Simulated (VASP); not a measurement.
# P (Fd-3m) in VASP: further runs

P is run at these levels: PBE; tasks: single point.

Everything below comes from runs of VASP 6.6.1. Logs are shortened: lines on timing, memory, paths and dates and some standing lists are left out, and cuts for length are marked.

## 1. The cell of the first run

It takes space group Fd-3m (No. 227, cubic). Conventional cell: a = 5.369 Å, b = 5.369 Å, c = 5.369 Å, α = 90.00°, β = 90.00°, γ = 90.00°. P (site symmetry -43m) has 4 P at 2.33 Å within 3.1 Å.

This isn't the form of P at room conditions, which is orthorhombic.

## 2. Single point, PBE (19.35 Å³/atom)

File INCAR:

```
  PREC = Accurate
  ENCUT = 520
  EDIFF = 1E-6
  ISMEAR = -1
  SIGMA = 0.08
  LREAL = F
  LASPH = T
  NELM = 100
  ALGO = Normal
  ISIF = 2
  LWAVE = F
  LCHARG = T
  GGA = PE
  LELF = T
  LVHAR = T
  NBANDS = 12
```

File KPOINTS:

```
Automatic mesh
0
Gamma
  11 11 11
```

File POSCAR:

```
P
1.0
    0.0000000000      2.6846906493      2.6846906493
    2.6846906493      0.0000000000      2.6846906493
    2.6846906493      2.6846906493      0.0000000000
P
2
Direct
    0.0000000000      0.0000000000      0.0000000000
    0.2500000000      0.2500000000      0.2500000000
```

Potentials or basis: VASP PAW PBE potentials, release 64 (P).

Command:

```bash
$ cat potpaw_PBE.64/P/POTCAR > POTCAR
$ mpirun -np 1 vasp_std > vasp.out
```

OUTCAR:

```text
PREC = Accurate
   ENCUT = 520
   EDIFF = 1E-6
   ISMEAR = -1
   LREAL = F
   LASPH = T
   NELM = 100
   ISIF = 2
   GGA = PE

 ion  position               nearest neighbor table
   1  0.000  0.000  0.000-   2 2.33   2 2.33   2 2.33   2 2.33
   2  0.250  0.250  0.250-   1 2.33   1 2.33   1 2.33   1 2.33

  LATTYP: Found a face centered cubic cell.
 ALAT       =     5.3693812986

  Lattice vectors:

 A1 = (   0.0000000000,   2.6846906493,   2.6846906493)
 A2 = (   2.6846906493,   0.0000000000,   2.6846906493)
 A3 = (   2.6846906493,   2.6846906493,   0.0000000000)

Analysis of symmetry for initial positions (statically):
=====================================================================
 Subroutine PRICEL returns:
 Original cell was already a primitive cell.

 Routine SETGRP: Setting up the symmetry group for a
 face centered cubic supercell.

 Subroutine GETGRP returns: Found 48 space group operations
 (whereof 24 operations were pure point group operations)
 out of a pool of 48 trial point group operations.

The static configuration has the point symmetry T_d .
 The point group associated with its full space group is O_h .

Analysis of symmetry for dynamics (positions and initial velocities):
=====================================================================
 Subroutine PRICEL returns:
 Original cell was already a primitive cell.

 Routine SETGRP: Setting up the symmetry group for a
 face centered cubic supercell.

 Subroutine GETGRP returns: Found 48 space group operations
 (whereof 24 operations were pure point group operations)
 out of a pool of 48 trial point group operations.

The dynamic configuration has the point symmetry T_d .
 The point group associated with its full space group is O_h .

 Subroutine INISYM returns: Found 48 space group operations
 (whereof 24 operations are pure point group operations),
 and found     1 'primitive' translations

----------------------------------------------------------------------------------------

                                     Primitive cell

  volume of cell :      38.7002

  direct lattice vectors                    reciprocal lattice vectors
     0.000000000  2.684690649  2.684690649    -0.186241197  0.186241197  0.186241197
     2.684690649  0.000000000  2.684690649     0.186241197 -0.186241197  0.186241197
     2.684690649  2.684690649  0.000000000     0.186241197  0.186241197 -0.186241197

  length of vectors
     3.796725927  3.796725927  3.796725927     0.322579216  0.322579216  0.322579216

  position of ions in fractional coordinates (direct lattice)
     0.000000000  0.000000000  0.000000000
     0.250000000  0.250000000  0.250000000

  ion indices of the primitive-cell ions
   primitive index   ion index
                 1           1
                 2           2

----------------------------------------------------------------------------------------

 KPOINTS: Automatic mesh

Automatic generation of k-mesh.
 Grid dimensions read from file:
 generate k-points for:   11   11   11

 Generating k-lattice:

  Cartesian coordinates                     Fractional coordinates (reciprocal lattice)
    -0.016931018  0.016931018  0.016931018     0.090909091  0.000000000  0.000000000
     0.016931018 -0.016931018  0.016931018     0.000000000  0.090909091  0.000000000
     0.016931018  0.016931018 -0.016931018     0.000000000  0.000000000  0.090909091

  Length of vectors
     0.029325383  0.029325383  0.029325383

  Shift w.r.t. Gamma in fractional coordinates (k-lattice)
     0.000000000  0.000000000  0.000000000

 Subroutine IBZKPT returns following result:
 ===========================================

 Found     56 irreducible k-points:

 Following reciprocal coordinates:
            Coordinates               Weight
  0.000000  0.000000  0.000000      1.000000
  0.090909  0.000000  0.000000      8.000000
  0.181818  0.000000  0.000000      8.000000
  0.272727  0.000000  0.000000      8.000000
  0.363636  0.000000  0.000000      8.000000
  0.454545  0.000000  0.000000      8.000000
[... 16 lines left out ...]
 -0.272727  0.181818  0.000000     24.000000
 -0.181818  0.181818  0.000000     12.000000
 [... further k-points ...]
   k-points           NKPTS =     56   k-points in BZ     NKDIM =     56   number of bands    NBANDS=     12
   number of dos      NEDOS =    301   number of ions     NIONS =      2
   total plane-waves  NPLWV =  21952
   dimension x,y,z NGX =    28 NGY =   28 NGZ =   28
   dimension x,y,z NGXF=    56 NGYF=   56 NGZF=   56
   ions per type =               2
   NGX,Y,Z   is equivalent  to a cutoff of  12.26, 12.26, 12.26 a.u.
   NGXF,Y,Z  is equivalent  to a cutoff of  24.52, 24.52, 24.52 a.u.
 SYSTEM =  unknown system
   PREC   = accura    normal or accurate (medium, high low for compatibility)
   ISTART =      0    job   : 0-new  1-cont  2-samecut
   ICHARG =      2    charge: 1-file 2-atom 10-const
   ISPIN  =      1    spin polarized calculation?
   LNONCOLLINEAR =      F non collinear calculations
   LSORBIT =      F    spin-orbit coupling
   LASPH  =      T    aspherical Exc in radial PAW
   ENCUT  =  520.0 eV  38.22 Ry    6.18 a.u.   7.06  7.06  7.06*2*pi/ulx,y,z
   NELM   =    100;   NELMIN=  2; NELMDL= -5     # of ELM steps
   EDIFF  = 0.1E-05   stopping-criterion for ELM
   LREAL  =      F    real-space projection
   EDIFFG = 0.1E-04   stopping-criterion for IOM
   NSW    =      0    number of steps for IOM
   IBRION =     -1    ionic relax: 0-MD 1-quasi-New 2-CG
   NFREE  =      0    steps in history (QN), initial steepest desc. (CG)
   ISIF   =      2    stress and relaxation
   ISYM   =      2    0-nonsym 1-usesym 2-fastsym
   POTIM  = 0.5000    time-step for ionic-motion
   TEBEG  =    0.0;   TEEND  =   0.0 temperature during run
   PSTRESS=    0.0 pullay stress
   NELECT =      10.0000    total number of electrons
   NUPDOWN=      -1.0000    fix difference up-down
   EMIN   =  10.00;   EMAX   =-10.00  energy-range for DOS
   EFERMI =   0.00;   METHOD = LEGACY
   ISMEAR =    -1;   SIGMA  =   0.08  broadening in eV -4-tet -1-fermi 0-gaus
   EFERMI_NEDOS =   21; number of points for ismear=-14 and -15
   IALGO  =     38    algorithm
   IMIX   =      4    mixing-type and parameters
     AMIX     =   0.40;   BMIX     =  1.00
     AMIX_MAG =   1.60;   BMIX_MAG =  1.00
  volume/ion in A,a.u.               =      19.35       130.58
  Fermi-wavevector in a.u.,A,eV,Ry     =   1.042727  1.970468 14.793334  1.087279
  Thomas-Fermi vector in A             =   2.177405
   LORBIT       =      0    0 simple, 1 ext, 2 COOP (PROOUT), +10 PAW based schemes
   GGA     = PE    functional components
   LHFCALC =     F    Hartree Fock is set to
   AEXX    =    0.0000 exact exchange contribution
   IVDW    =     0    specifies the selected vdW correction
   LEPSILON=     F    determine dielectric tensor
   LRPA    =     F    only Hartree local field effects (RPA)
 non-spin polarized calculation
  energy-cutoff  :      520.00
  volume of cell :       38.70
 maximum number of plane-waves:      1054
   NGX = 15   NGY = 15   NGZ = 15

 number of electron      10.0000000 magnetization

 number of electron       9.9999998 magnetization

 Free energy of the ion-electron system (eV)
  ---------------------------------------------------
  ext. energy  EPLUGINS =         0.00000000
  ---------------------------------------------------
  free energy    TOTEN  =        -9.64796437 eV

  energy without entropy =       -9.62976273  energy(sigma->0) =       -9.63886355

 E-fermi :   6.6124     XC(G=0):  -9.7994

 val. band max:        6.6095480150   @ k =   0.4545   0.3636   0.0909
 cond. band min:       6.6251706934   @ k =   0.0000   0.0000   0.0000
 fundamental gap:      0.0156226784
 Fermi energy:         6.6124236384

 k-point     1 :       0.0000    0.0000    0.0000
  band No.  band energies     occupation
      1      -8.9011      2.00000
      2       3.4029      2.00000
      3       3.4029      2.00000
      4       3.4029      2.00000
      5       3.6850      2.00000
      6       6.6252      0.92050
      7       6.6252      0.92050
      8       6.6252      0.92050
      9      12.7498      0.00000
     10      13.3534      0.00000
     11      13.3534      0.00000
     12      16.9491      0.00000

 k-point     2 :       0.0909    0.0000    0.0000
  band No.  band energies     occupation
      1      -8.8014      2.00000
      2       1.9108      2.00000
      3       3.2697      2.00000
      4       3.2697      2.00000
      5       4.7260      2.00000
      6       6.8295      0.12436
      7       6.8295      0.12436
      8       6.9536      0.02774
      9      13.0926      0.00000
     10      13.0926      0.00000
     11      13.1441      0.00000
     12      16.6269      0.00000

 k-point     3 :       0.1818    0.0000    0.0000
  band No.  band energies     occupation
      1      -8.5079      2.00000
      2       0.2507      2.00000
      3       2.9754      2.00000
      4       2.9754      2.00000
      5       4.9300      2.00000
      6       7.2793      0.00048
      7       7.2793      0.00048
      8       8.1651      0.00000
      9      12.7634      0.00000
     10      12.7634      0.00000
     11      13.9694      0.00000
     12      16.2884      0.00000
[... 286 lines left out ...]
 k-point    23 :      -0.2727    0.1818    0.0000
  band No.  band energies     occupation
      1      -7.3348      2.00000
      2      -2.4476      2.00000
      3       0.7485      2.00000
      4       2.4226      2.00000
      5       5.9880      1.99918
      6       8.3072      0.00000
      7       8.3555      0.00000
      8       9.8939      0.00000
      9      12.1563      0.00000
     10      14.4492      0.00000
     11      15.6474      0.00000
     12      17.5462      0.00000

 k-point    24 :      -0.1818    0.1818    0.0000
  band No.  band energies     occupation
      1      -7.8787      2.00000
      2      -1.3700      2.00000
      3       1.2402      2.00000
      4       2.7691      2.00000
      5       5.9630      1.99940
      6       7.7525      0.00000
      7       7.9140      0.00000
      8       9.2664      0.00000
      9      11.8706      0.00000
     10      14.2217      0.00000
     11      15.0636      0.00000
     12      17.4132      0.00000

 [... further k-points ...]

------------------------ aborting loop because EDIFF is reached ----------------------------------------

  FORCE on cell =-STRESS in cart. coord.  units (eV):
  Direction    XX          YY          ZZ          XY          YZ          ZX
  --------------------------------------------------------------------------------------
  -------------------------------------------------------------------------------------
  Total        0.6857254      0.6857254      0.6857254      0.0000000      0.0000000      0.0000000
  in kB       28.3888674     28.3888674     28.3888674      0.0000000      0.0000000      0.0000000
  external PRESSURE =      28.3888674 kB  Pullay stress =       0.0000000 kB

 VOLUME and BASIS-vectors are now :
 -----------------------------------------------------------------------------
  energy-cutoff  :      520.00
  volume of cell :       38.70
      direct lattice vectors                 reciprocal lattice vectors
     0.000000000  2.684690649  2.684690649    -0.186241197  0.186241197  0.186241197
     2.684690649  0.000000000  2.684690649     0.186241197 -0.186241197  0.186241197
     2.684690649  2.684690649  0.000000000     0.186241197  0.186241197 -0.186241197

 POSITION                                       TOTAL-FORCE (eV/Angst)
 -----------------------------------------------------------------------------------
      0.00000      0.00000      0.00000         0.000000      0.000000      0.000000
      1.34235      1.34235      1.34235        -0.000000     -0.000000     -0.000000
 -----------------------------------------------------------------------------------
    total drift:                                0.000000      0.000000      0.000000

  FREE ENERGIE OF THE ION-ELECTRON SYSTEM (eV)
  ---------------------------------------------------
  free  energy   TOTEN  =        -9.6479643738 eV

  energy  without entropy=       -9.6297627326  energy(sigma->0) =       -9.63886355
```

It took 16 s on 1 thread of AMD EPYC 7R13 (Zen 3), shared host; peak memory 0.13 GiB.

What came out:

| Item | Value |
| --- | --- |
| Free energy | -9.6480 eV |
| Pressure | 2.8 GPa |
| Band gap on the k mesh | zero (bands 5 and 6 overlap by 1.92 eV) |

## 3. Single point, PBE (20.16 Å³/atom)

This run uses another cell than the first one, of 20.16 Å³/atom.

File INCAR:

```
SYSTEM = P
PREC = Accurate
ENCUT = 520
EDIFF = 1E-6
ISMEAR = -1
SIGMA = 0.08
LREAL = .FALSE.
LASPH = .TRUE.
NELM = 80
ALGO = Normal
ISIF = 2
LWAVE = .FALSE.
LCHARG = .TRUE.
GGA = PE
LELF = .TRUE.
LVHAR = .TRUE.
NBANDS = 12
```

File KPOINTS:

```
Automatic mesh
0
G
  11 11 11
  0 0 0
```

File POSCAR:

```
P
1.0
    0.0000000000      2.7217611378      2.7217611378
    2.7217611378      0.0000000000      2.7217611378
    2.7217611378      2.7217611378      0.0000000000
P
2
Direct
    0.0000000000      0.0000000000      0.0000000000
    0.2500000000      0.2500000000      0.2500000000
```

Potentials or basis: VASP PAW PBE potentials, release 64 (P).

Command:

```bash
$ cat potpaw_PBE.64/P/POTCAR > POTCAR
$ mpirun -np 1 vasp_std > vasp.out
```

Wall time 21 s (1 thread of AMD EPYC 7R13 (Zen 3), shared host); peak memory 0.14 GiB.

Results (log left out):

```
Free energy            : -9.6663 eV
Pressure               : 0.8 GPa
Band gap on the k mesh : zero (bands 5 and 6 overlap by 1.79 eV)
```

Levels at points of the mesh, in eV from the Fermi level:
```tsv
k point	band 2	band 3	band 4	band 5	band 6	band 7	band 8	band 9
(0.00, 0.00, 0.00)	-3.25	-3.06	-3.06	-3.06	0.10	0.10	0.10	6.08
```

## 4. Single point, PBE

This run uses another cell than the first one, of 20.57 Å³/atom.

File INCAR:

```
SYSTEM = P
PREC = Accurate
ENCUT = 520
EDIFF = 1E-6
ISMEAR = -1
SIGMA = 0.08
LREAL = .False.
LASPH = .True.
NELM = 60
ALGO = Normal
ISIF = 2
LWAVE = .False.
LCHARG = .False.
GGA = PE
NBANDS = 12
```

File KPOINTS:

```
Automatic mesh
0
Gamma
  11 11 11
  0 0 0
```

File POSCAR:

```
P
1.0
    0.0000000000      2.7401519736      2.7401519736
    2.7401519736      0.0000000000      2.7401519736
    2.7401519736      2.7401519736      0.0000000000
P
2
Direct
    0.0000000000      0.0000000000      0.0000000000
    0.2500000000      0.2500000000      0.2500000000
```

Command:

```bash
$ cat potpaw_PBE.64/P/POTCAR > POTCAR
$ mpirun -np 1 vasp_std > vasp.out
```

Run time: 20 s. Hardware: 1 thread of AMD EPYC 7R13 (Zen 3), shared host; peak memory 0.14 GiB.

The run converged. Its results:

| Quantity | Value |
| --- | --- |
| Free energy | -9.6682 eV |
| Pressure | -0.1 GPa |
| Band gap on the k mesh | zero (bands 5 and 6 overlap by 1.73 eV) |

Levels at points of the mesh, in eV from the Fermi level:
```tsv
k point	band 1	band 2	band 3	band 4	band 5	band 6	band 7	band 8	band 9	band 10
(0.00, 0.00, 0.00)	-14.95	-3.40	-3.00	-3.00	-3.00	0.13	0.13	0.13	6.05	6.87
```

## 5. Single point, PBE

This run uses another cell than the first one, of 20.57 Å³/atom.

File INCAR:

```
  PREC = Accurate
  ENCUT = 520
  EDIFF = 1E-6
  ISMEAR = -1
  SIGMA = 0.08
  LREAL = False
  LASPH = True
  NELM = 60
  ALGO = Normal
  ISIF = 2
  LWAVE = False
  LCHARG = False
  GGA = PE
  NBANDS = 12
```

File KPOINTS:

```
regular mesh
0
Gamma
  11 11 11
```

POSCAR is that of step 4.

Potentials or basis: VASP PAW PBE potentials, release 64 (P).

Command:

```bash
$ cat potpaw_PBE.64/P/POTCAR > POTCAR
$ mpirun -np 1 vasp_std > vasp.out
```

OUTCAR:

```text
PREC = Accurate
   ENCUT = 520
   EDIFF = 1E-6
   ISMEAR = -1
   LREAL = False
   LASPH = True
   NELM = 60
   ISIF = 2
   GGA = PE

 ion  position               nearest neighbor table
   1  0.000  0.000  0.000-   2 2.37   2 2.37   2 2.37   2 2.37
   2  0.250  0.250  0.250-   1 2.37   1 2.37   1 2.37   1 2.37

  LATTYP: Found a face centered cubic cell.
 ALAT       =     5.4803039472

  Lattice vectors:

 A1 = (   0.0000000000,   2.7401519736,   2.7401519736)
[... 549 lines left out ...]

------------------------ aborting loop because EDIFF is reached ----------------------------------------

  FORCE on cell =-STRESS in cart. coord.  units (eV):
  Direction    XX          YY          ZZ          XY          YZ          ZX
  --------------------------------------------------------------------------------------
  -------------------------------------------------------------------------------------
  Total       -0.0247414     -0.0247414     -0.0247414      0.0000000      0.0000000      0.0000000
  in kB       -0.9633422     -0.9633422     -0.9633422      0.0000000      0.0000000      0.0000000
  external PRESSURE =      -0.9633422 kB  Pullay stress =       0.0000000 kB

 VOLUME and BASIS-vectors are now :
 -----------------------------------------------------------------------------
  energy-cutoff  :      520.00
  volume of cell :       41.15
      direct lattice vectors                 reciprocal lattice vectors
     0.000000000  2.740151974  2.740151974    -0.182471631  0.182471631  0.182471631
     2.740151974  0.000000000  2.740151974     0.182471631 -0.182471631  0.182471631
     2.740151974  2.740151974  0.000000000     0.182471631  0.182471631 -0.182471631

 POSITION                                       TOTAL-FORCE (eV/Angst)
 -----------------------------------------------------------------------------------
      0.00000      0.00000      0.00000         0.000000      0.000000     -0.000000
      1.37008      1.37008      1.37008        -0.000000     -0.000000      0.000000
 -----------------------------------------------------------------------------------
    total drift:                                0.000000     -0.000000     -0.000000

  FREE ENERGIE OF THE ION-ELECTRON SYSTEM (eV)
  ---------------------------------------------------
  free  energy   TOTEN  =        -9.6682056658 eV

  energy  without entropy=       -9.6471317416  energy(sigma->0) =       -9.65766870
```

stdout:

```text
POSCAR found type information on POSCAR P
 POSCAR found :  1 types and       2 ions
 scaLAPACK will be used
 LDA part: xc-table for (Slater+PW92), standard interpolation
 POSCAR, INCAR and KPOINTS ok, starting setup
 FFT: planning ... GRIDC
 FFT: planning ... GRID_SOFT
 FFT: planning ... GRID
 WAVECAR not read
 entering main loop
```

It took 19 s on 1 thread of AMD EPYC 7R13 (Zen 3), shared host; peak memory 0.14 GiB.

What came out:

```yaml
Free_energy: -9.6682 eV
Pressure: -0.1 GPa
Band_gap_on_the_k_mesh: zero (bands 5 and 6 overlap by 1.73 eV)
```

## 6. Overview

| cell | gap on the mesh (eV) | pressure (GPa) |
| --- | --- | --- |
| a = 3.797 Å, angles 60.0°, 2 atoms | none | 2.8 |
| a = 3.849 Å, angles 60.0°, 2 atoms | none | 0.8 |
| a = 3.875 Å, angles 60.0°, 2 atoms | none | -0.1 |

Alike in all rows: task single point; level PBE; potentials or basis VASP PAW PBE potentials, release 64 (P); no spin polarisation; k mesh 11 × 11 × 11; cutoff (eV) 520; smearing fermi-dirac 0.08 eV.

Total energies depend on the potentials used, so only differences within one code and one set of settings carry meaning.

The gap in the log of VASP goes by the Fermi energy; the results here count the filled bands.